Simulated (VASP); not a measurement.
Write the native input for VASP 6.6.1 that does the following.

- Task: single point
- Functional: HSE06
- Potentials or basis: VASP PAW PBE potentials, release 64 (Zr_sv, O)
- Cutoff: 520 eV
- k mesh: 4 × 4 × 4
- Occupations: gaussian, width 0.01 eV
- Spin: no spin polarisation
- Dipole correction: no
- Grid for exact exchange (PRECFOCK): Normal
- Further INCAR settings: ALGO = Normal; EDIFF = 1e-06; NBANDS = 33
- Share of exact exchange: 0.25
- Screening parameter: 0.2079 1/Å

The system is ZrO2.

```xyz
6
Lattice="3.6010 0.0000 0.0000 0.0000 3.6010 0.0000 0.0000 0.0000 5.2272" Properties=species:S:1:pos:R:3 pbc="T T T"
Zr    0.0000    0.0000    0.0000
Zr    1.8005    1.8005    2.6136
O     0.0000    1.8005    1.0296
O     0.0000    1.8005    3.6432
O     1.8005    0.0000    1.5840
O     1.8005    0.0000    4.1976
```

One way to write it, as run:

POSCAR

```
ZrO2
1.0
    3.6010266380      0.0000000000      0.0000000000
    0.0000000000      3.6010266380      0.0000000000
    0.0000000000      0.0000000000      5.2271837237
Zr O
2 4
Direct
    0.0000000000      0.0000000000      0.0000000000
    0.5000000000      0.5000000000      0.5000000000
    0.0000000000      0.5000000000      0.1969684651
    0.0000000000      0.5000000000      0.6969684651
    0.5000000000      0.0000000000      0.3030315349
    0.5000000000      0.0000000000      0.8030315349
```

INCAR.step1

```
  ALGO = Normal
  EDIFF = 1E-5
  ENCUT = 520
  GGA = PE
  GGA_COMPAT = False
  ISIF = 2
  ISMEAR = 0
  KPAR = 4
  LASPH = True
  LREAL = False
  LWAVE = True
  NBANDS = 33
  NELM = 120
  PREC = Accurate
  SIGMA = 0.01
```

INCAR.step2

```
  ALGO = Normal
  EDIFF = 1E-6
  ENCUT = 520
  GGA = PE
  GGA_COMPAT = False
  HFSCREEN = 0.2079
  ISIF = 2
  ISMEAR = 0
  ISTART = 1
  KPAR = 4
  LASPH = True
  LCHARG = True
  LHFCALC = True
  LREAL = False
  LVHAR = True
  LWAVE = False
  NBANDS = 33
  NELM = 120
  PREC = Accurate
  PRECFOCK = Normal
  SIGMA = 0.01
```

KPOINTS

```
k-points
0
Gamma
  4 4 4
```

Potentials or basis: VASP PAW PBE potentials, release 64 (Zr_sv, O).

Launch:

```bash
$ cat potpaw_PBE.64/Zr_sv/POTCAR potpaw_PBE.64/O/POTCAR > POTCAR
$ cp INCAR.step1 INCAR
$ mpirun -np 4 vasp_std > vasp.out
$ cp INCAR.step2 INCAR
$ mpirun -np 4 vasp_std > vasp.out
```

It gave:

* Pressure: -2.1 GPa
* Largest force: 0.014 eV/Å
* Band gap on the k mesh: 5.70 eV (least direct gap 5.79 eV)

Caveat: the k points lie up to 0.44 Å⁻¹ apart; the PAW data sets were made with another functional, which shifts forces and pressure a little.

Wall time 31 min on 4 MPI ranks on AMD EPYC 7R13 Processor (Zen 3) (shared host), peak memory 0.3 GiB a rank.
